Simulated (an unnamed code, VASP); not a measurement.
# Two plane-wave programs on Al3InN4

```
Al In N
1.0
     4.28477    0.00000    0.00000
     0.00000    4.28477    0.00000
     0.00000    0.00000    4.28477
Al In N
3 1 4
Direct
  0.00000 0.50000 0.00000
  0.50000 0.00000 0.00000
  0.00000 0.00000 0.50000
  0.50000 0.50000 0.50000
  0.00000 0.00000 0.00000
  0.50000 0.00000 0.50000
  0.00000 0.50000 0.50000
  0.50000 0.50000 0.00000
```

Alike in both runs: functional PBE; k mesh 4 × 4 × 4; occupations gaussian, width 0.1 eV; no spin polarisation.

The unnamed code relaxed the structure, and its values are those at the end. VASP's run is a single point on that final structure, the one shown.

|  | VASP | unnamed code |
| --- | --- | --- |
| version | VASP 6.6.1 | unnamed code |
| potentials or method | VASP PAW PBE potentials, release 64 (Al, In_d, N) | scalar-relativistic, plane waves, PAW |
| plane-wave cutoff (eV) | 600 | 420 |
| valence electrons in the cell | 42 | 42 |

VASP gave:

| Item | Value |
| --- | --- |
| gap on the k mesh at the Fermi level (eV) | 1.85 |
| least direct gap on the mesh (eV) | 3.07 |
| pressure (GPa) | -0.1 |

**Question.** What did the unnamed code give for the same quantities?

**Answer.** gap on the k mesh at the Fermi level (eV): 1.88; least direct gap on the mesh (eV): 3.08; pressure (GPa): 0.0.

How long it took:

|  | unnamed code | VASP |
| --- | --- | --- |
| wall time | 23 s | not given |
| run on | 1 thread | 1 core |
| processor | Intel Xeon Platinum 8259CL (Skylake/Cascade Lake) | Intel Xeon 8259CL |
| launch command | `dft run input.yaml --threads 1 --pin off --max-ram 2560MiB --backend cpu --events-out ev --progress --plain --runs-dir out` | `mpirun -np 1 vasp_std > vasp.out` |

Each time is that of a single run on a host shared with other jobs, which can slow it. The unnamed code's time covers its whole relaxation, of 8 steps. The unnamed code was a development build. These times show the scale of the cost.
